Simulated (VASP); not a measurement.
# Nb3Sn (Pm-3n) in VASP: single point with PBE

Aim: the single point of Nb3Sn with PBE.

All numbers are computed with VASP 6.6.1; they aren't measurements. Logs are shortened: lines on timing, memory, paths and dates and some standing lists are left out, and cuts for length are marked.

### 1 The cell of the first run

The structure is cubic, space group Pm-3n (No. 223). Conventional cell: a = 5.243 Å, b = 5.243 Å, c = 5.243 Å, α = 90.00°, β = 90.00°, γ = 90.00°. Sn (site symmetry m-3) has 12 Nb at 2.93 Å within 3.9 Å. Within 3.5 Å of Nb (site symmetry -4m2) lie 10 Nb at 2.62 to 3.21 Å and 4 Sn at 2.93 Å.

### 2 Single point, PBE

POSCAR reads:

```
Nb3Sn
1.0
    5.2433650000      0.0000000000      0.0000000000
    0.0000000000      5.2433650000      0.0000000000
    0.0000000000      0.0000000000      5.2433650000
Sn Nb
2 6
Direct
    0.0000000000      0.0000000000      0.0000000000
    0.5000000000      0.5000000000      0.5000000000
    0.2500000000      0.0000000000      0.5000000000
    0.5000000000      0.7500000000      0.0000000000
    0.7500000000      0.0000000000      0.5000000000
    0.5000000000      0.2500000000      0.0000000000
    0.0000000000      0.5000000000      0.7500000000
    0.0000000000      0.5000000000      0.2500000000
```

INCAR.step1 reads:

```
SYSTEM = Nb3Sn
  ALGO = Normal
  EDIFF = 1E-6
  ENCUT = 400
  GGA = PE
  GGA_COMPAT = .False.
  ISIF = 2
  ISMEAR = -1
  LASPH = .True.
  LCHARG = .True.
  LMAXMIX = 4
  LORBIT = 11
  LREAL = .False.
  LWAVE = .False.
  NBANDS = 63
  NEDOS = 2001
  NELM = 120
  PREC = Accurate
  SIGMA = 0.1
```

KPOINTS.step1 reads:

```
k-points
0
Gamma
  7 7 7
  0 0 0
```

INCAR.step2 reads:

```
SYSTEM = Nb3Sn
  ALGO = Normal
  EDIFF = 1E-6
  ENCUT = 400
  GGA = PE
  GGA_COMPAT = .False.
  ICHARG = 11
  ISIF = 2
  ISMEAR = -5
  LASPH = .True.
  LCHARG = .False.
  LMAXMIX = 4
  LORBIT = 10
  LREAL = .False.
  LWAVE = .False.
  NEDOS = 2001
  NELM = 120
  PREC = Accurate
  SIGMA = 0.1
```

KPOINTS.step2 reads:

```
k-points
0
Gamma
  11 11 11
  0 0 0
```

Potentials or basis: VASP PAW PBE potentials, release 64 (Sn_d, Nb_sv).

Launch:

```sh
$ cat potpaw_PBE.64/Sn_d/POTCAR potpaw_PBE.64/Nb_sv/POTCAR > POTCAR
$ cp INCAR.step1 INCAR
$ cp KPOINTS.step1 KPOINTS
$ mpirun -np 1 vasp_std > vasp.out
$ cp INCAR.step2 INCAR
$ cp KPOINTS.step2 KPOINTS
$ mpirun -np 1 vasp_std > vasp.out
```

OUTCAR:

```text
SYSTEM = Nb3Sn
   EDIFF = 1E-6
   ENCUT = 400
   GGA = PE
   ICHARG = 11
   ISIF = 2
   ISMEAR = -5
   LASPH = .True.
   LORBIT = 10
   LREAL = .False.
   NELM = 120
   PREC = Accurate

 ion  position               nearest neighbor table
   1  0.000  0.000  0.000-   3 2.93   4 2.93   5 2.93   6 2.93   7 2.93   8 2.93   3 2.93   5 2.93
                             7 2.93   8 2.93   4 2.93   6 2.93
   2  0.500  0.500  0.500-   3 2.93   4 2.93   5 2.93   6 2.93   7 2.93   8 2.93   4 2.93   6 2.93
                             3 2.93   5 2.93   7 2.93   8 2.93
   3  0.250  0.000  0.500-   5 2.62   5 2.62   1 2.93   1 2.93   2 2.93   2 2.93
   4  0.500  0.750  0.000-   6 2.62   6 2.62   1 2.93   2 2.93   2 2.93   1 2.93
   5  0.750  0.000  0.500-   3 2.62   3 2.62   1 2.93   1 2.93   2 2.93   2 2.93
   6  0.500  0.250  0.000-   4 2.62   4 2.62   1 2.93   2 2.93   2 2.93   1 2.93
   7  0.000  0.500  0.750-   8 2.62   8 2.62   1 2.93   2 2.93   1 2.93   2 2.93
   8  0.000  0.500  0.250-   7 2.62   7 2.62   1 2.93   2 2.93   1 2.93   2 2.93

  LATTYP: Found a simple cubic cell.
 ALAT       =     5.2433650000

  Lattice vectors:

 A1 = (   5.2433650000,   0.0000000000,   0.0000000000)
 A2 = (   0.0000000000,   5.2433650000,   0.0000000000)
 A3 = (   0.0000000000,   0.0000000000,   5.2433650000)

Analysis of symmetry for initial positions (statically):
=====================================================================
 Subroutine PRICEL returns:
 Original cell was already a primitive cell.

 Routine SETGRP: Setting up the symmetry group for a
 simple cubic supercell.

 Subroutine GETGRP returns: Found 48 space group operations
 (whereof 24 operations were pure point group operations)
 out of a pool of 48 trial point group operations.

The static configuration has the point symmetry T_h .
 The point group associated with its full space group is O_h .

Analysis of symmetry for dynamics (positions and initial velocities):
=====================================================================
 Subroutine PRICEL returns:
 Original cell was already a primitive cell.

 Routine SETGRP: Setting up the symmetry group for a
 simple cubic supercell.

 Subroutine GETGRP returns: Found 48 space group operations
 (whereof 24 operations were pure point group operations)
 out of a pool of 48 trial point group operations.

The dynamic configuration has the point symmetry T_h .
 The point group associated with its full space group is O_h .

 Subroutine INISYM returns: Found 48 space group operations
 (whereof 24 operations are pure point group operations),
 and found     1 'primitive' translations

----------------------------------------------------------------------------------------

                                     Primitive cell

  volume of cell :     144.1552

  direct lattice vectors                    reciprocal lattice vectors
     5.243365000  0.000000000  0.000000000     0.190717221  0.000000000  0.000000000
     0.000000000  5.243365000  0.000000000     0.000000000  0.190717221  0.000000000
     0.000000000  0.000000000  5.243365000     0.000000000  0.000000000  0.190717221

  length of vectors
     5.243365000  5.243365000  5.243365000     0.190717221  0.190717221  0.190717221

  position of ions in fractional coordinates (direct lattice)
     0.000000000  0.000000000  0.000000000
     0.500000000  0.500000000  0.500000000
     0.250000000  0.000000000  0.500000000
     0.500000000  0.750000000  0.000000000
     0.750000000  0.000000000  0.500000000
     0.500000000  0.250000000  0.000000000
     0.000000000  0.500000000  0.750000000
     0.000000000  0.500000000  0.250000000

  ion indices of the primitive-cell ions
   primitive index   ion index
                 1           1
                 2           2
                 3           3
                 4           4
                 5           5
                 6           6
                 7           7
                 8           8

----------------------------------------------------------------------------------------

 KPOINTS: k-points

Automatic generation of k-mesh.
 Grid dimensions read from file:
 generate k-points for:   11   11   11

 Generating k-lattice:

  Cartesian coordinates                     Fractional coordinates (reciprocal lattice)
     0.017337929  0.000000000  0.000000000     0.090909091  0.000000000  0.000000000
     0.000000000  0.017337929  0.000000000     0.000000000  0.090909091  0.000000000
     0.000000000  0.000000000  0.017337929     0.000000000  0.000000000  0.090909091

  Length of vectors
     0.017337929  0.017337929  0.017337929

  Shift w.r.t. Gamma in fractional coordinates (k-lattice)
     0.000000000  0.000000000  0.000000000

 TETIRR: Found    651 inequivalent tetrahedra from     7986

 Subroutine IBZKPT returns following result:
 ===========================================

 Found     56 irreducible k-points:

 Following reciprocal coordinates:
            Coordinates               Weight
  0.000000  0.000000  0.000000      1.000000
  0.090909  0.000000  0.000000      6.000000
  0.181818  0.000000  0.000000      6.000000
  0.272727  0.000000  0.000000      6.000000
  0.363636  0.000000  0.000000      6.000000
  0.454545  0.000000  0.000000      6.000000
[... 16 lines left out ...]
  0.181818  0.090909  0.090909     24.000000
  0.272727  0.090909  0.090909     24.000000
 [... further k-points ...]
   k-points           NKPTS =     56   k-points in BZ     NKDIM =     56   number of bands    NBANDS=     63
   number of dos      NEDOS =   2001   number of ions     NIONS =      8
   total plane-waves  NPLWV =  46656
   dimension x,y,z NGX =    36 NGY =   36 NGZ =   36
   dimension x,y,z NGXF=    72 NGYF=   72 NGZF=   72
   ions per type =               2   6
   NGX,Y,Z   is equivalent  to a cutoff of  11.41, 11.41, 11.41 a.u.
   NGXF,Y,Z  is equivalent  to a cutoff of  22.83, 22.83, 22.83 a.u.
 SYSTEM =  Nb3Sn
   PREC   = accura    normal or accurate (medium, high low for compatibility)
   ISTART =      0    job   : 0-new  1-cont  2-samecut
   ICHARG =     11    charge: 1-file 2-atom 10-const
   ISPIN  =      1    spin polarized calculation?
   LNONCOLLINEAR =      F non collinear calculations
   LSORBIT =      F    spin-orbit coupling
   LASPH  =      T    aspherical Exc in radial PAW
   ENCUT  =  400.0 eV  29.40 Ry    5.42 a.u.   8.55  8.55  8.55*2*pi/ulx,y,z
   NELM   =    120;   NELMIN=  2; NELMDL=  0     # of ELM steps
   EDIFF  = 0.1E-05   stopping-criterion for ELM
   LREAL  =      F    real-space projection
   EDIFFG = 0.1E-04   stopping-criterion for IOM
   NSW    =      0    number of steps for IOM
   IBRION =     -1    ionic relax: 0-MD 1-quasi-New 2-CG
   NFREE  =      0    steps in history (QN), initial steepest desc. (CG)
   ISIF   =      2    stress and relaxation
   ISYM   =      2    0-nonsym 1-usesym 2-fastsym
   POTIM  = 0.5000    time-step for ionic-motion
   TEBEG  =    0.0;   TEEND  =   0.0 temperature during run
   PSTRESS=    0.0 pullay stress
   NELECT =     106.0000    total number of electrons
   NUPDOWN=      -1.0000    fix difference up-down
   EMIN   =  10.00;   EMAX   =-10.00  energy-range for DOS
   EFERMI =   0.00;   METHOD = LEGACY
   ISMEAR =    -5;   SIGMA  =   0.10  broadening in eV -4-tet -1-fermi 0-gaus
   EFERMI_NEDOS =   21; number of points for ismear=-14 and -15
   IALGO  =     38    algorithm
   IMIX   =      4    mixing-type and parameters
     AMIX     =   0.40;   BMIX     =  1.00
     AMIX_MAG =   1.60;   BMIX_MAG =  1.00
  volume/ion in A,a.u.               =      18.02       121.60
  Fermi-wavevector in a.u.,A,eV,Ry     =   1.477633  2.792322 29.706966  2.183400
  Thomas-Fermi vector in A             =   2.592013
   LORBIT       =     10    0 simple, 1 ext, 2 COOP (PROOUT), +10 PAW based schemes
   GGA     = PE    functional components
   LHFCALC =     F    Hartree Fock is set to
   AEXX    =    0.0000 exact exchange contribution
   IVDW    =     0    specifies the selected vdW correction
   LEPSILON=     F    determine dielectric tensor
   LRPA    =     F    only Hartree local field effects (RPA)
 non-spin polarized calculation
 Fermi weights with tetrahedron method with Bloechl corrections
  energy-cutoff  :      400.00
  volume of cell :      144.16
 maximum number of plane-waves:      2641
 NGX is ok and might be reduce to    36

 number of electron     105.9999963 magnetization

 Free energy of the ion-electron system (eV)
  ---------------------------------------------------
  ext. energy  EPLUGINS =         0.00000000
  ---------------------------------------------------
  free energy    TOTEN  =       -70.19011244 eV

  energy without entropy =      -70.19011244  energy(sigma->0) =      -70.19011244

 E-fermi :  11.7579     XC(G=0): -12.4813

 val. band max:       11.7891353935   @ k =   0.4545   0.4545   0.0000
 cond. band min:      11.7467244672   @ k =   0.3636   0.3636   0.2727
 fundamental gap:     -0.0424109263
 Fermi energy:        11.7579421090

 k-point     1 :       0.0000    0.0000    0.0000
  band No.  band energies     occupation
      1     -42.7549      2.00000
      2     -42.6741      2.00000
      3     -42.6741      2.00000
      4     -42.4333      2.00000
      5     -42.4333      2.00000
      6     -42.4333      2.00000
[... 55 lines left out ...]
     62      15.6108      0.00000
     63      15.7175      0.00000

 k-point     2 :       0.0909    0.0000    0.0000
  band No.  band energies     occupation
      1     -42.7521      2.00000
      2     -42.6753      2.00000
      3     -42.6705      2.00000
      4     -42.4388      2.00000
      5     -42.4333      2.00000
      6     -42.4333      2.00000
[... 55 lines left out ...]
     62      15.6086      0.00000
     63      15.6509      0.00000

 k-point     3 :       0.1818    0.0000    0.0000
  band No.  band energies     occupation
      1     -42.7446      2.00000
      2     -42.6789      2.00000
      3     -42.6595      2.00000
      4     -42.4547      2.00000
      5     -42.4333      2.00000
      6     -42.4333      2.00000
[... 1375 lines left out ...]
     62      15.2820      0.00000
     63      15.4579      0.00000

 k-point    24 :       0.2727    0.0909    0.0909
  band No.  band energies     occupation
      1     -42.7282      2.00000
      2     -42.6797      2.00000
      3     -42.6411      2.00000
      4     -42.4797      2.00000
      5     -42.4391      2.00000
      6     -42.4384      2.00000
[... 55 lines left out ...]
     62      15.1421      0.00000
     63      15.2670      0.00000

 [... further k-points ...]
[... 5 lines left out ...]
  --------------------------------------------------------------------------------------
  -------------------------------------------------------------------------------------
  Total        5.9137957      5.9137957      5.9137957      0.0000000      0.0000000      0.0000000
  in kB       65.7274265     65.7274265     65.7274265      0.0000000      0.0000000      0.0000000
  external PRESSURE =      65.7274265 kB  Pullay stress =       0.0000000 kB

 VOLUME and BASIS-vectors are now :
 -----------------------------------------------------------------------------
  energy-cutoff  :      400.00
  volume of cell :      144.16
      direct lattice vectors                 reciprocal lattice vectors
     5.243365000  0.000000000  0.000000000     0.190717221  0.000000000  0.000000000
     0.000000000  5.243365000  0.000000000     0.000000000  0.190717221  0.000000000
     0.000000000  0.000000000  5.243365000     0.000000000  0.000000000  0.190717221

 POSITION                                       TOTAL-FORCE (eV/Angst)
 -----------------------------------------------------------------------------------
      0.00000      0.00000      0.00000         0.000000     -0.000000     -0.000000
      2.62168      2.62168      2.62168         0.000000     -0.000000     -0.000000
      1.31084      0.00000      2.62168        -0.000000     -0.000000     -0.000000
      2.62168      3.93252      0.00000         0.000000     -0.000000     -0.000000
      3.93252      0.00000      2.62168         0.000000      0.000000      0.000000
      2.62168      1.31084      0.00000        -0.000000     -0.000000     -0.000000
      0.00000      2.62168      3.93252        -0.000000      0.000000      0.000000
      0.00000      2.62168      1.31084         0.000000      0.000000     -0.000000
 -----------------------------------------------------------------------------------
    total drift:                                0.000000      0.000000     -0.000000

  FREE ENERGIE OF THE ION-ELECTRON SYSTEM (eV)
  ---------------------------------------------------
  free  energy   TOTEN  =       -70.1901124413 eV

  energy  without entropy=      -70.1901124413  energy(sigma->0) =      -70.19011244

 total charge

# of ion       s       p       d       tot
------------------------------------------
    1        1.093   1.484  10.064  12.640
    2        1.093   1.484  10.064  12.640
    3        2.186   6.004   2.556  10.746
    4        2.186   6.004   2.556  10.746
    5        2.186   6.004   2.556  10.746
    6        2.186   6.004   2.556  10.746
    7        2.186   6.004   2.556  10.746
    8        2.186   6.004   2.556  10.746
--------------------------------------------------
tot         15.303  38.993  35.461  89.756
```

Wall time 9.4 min (1 thread of Oxide Virtual Turin-like, shared host); peak memory 0.34 GiB.

What came out:

- Valence electrons inside the program's atomic spheres: Sn 12.64; Nb 10.75

Levels at points of the mesh, in eV from the Fermi level:
| k point | band 50 | band 51 | band 52 | band 53 | band 54 | band 55 | band 56 | band 57 |
| --- | --- | --- | --- | --- | --- | --- | --- | --- |
| (0.00, 0.00, 0.00) | -0.56 | -0.56 | -0.56 | -0.05 | -0.05 | 2.46 | 2.46 | 2.46 |

Caveat: spin-orbit coupling is left out, which moves the levels of the heavy elements.
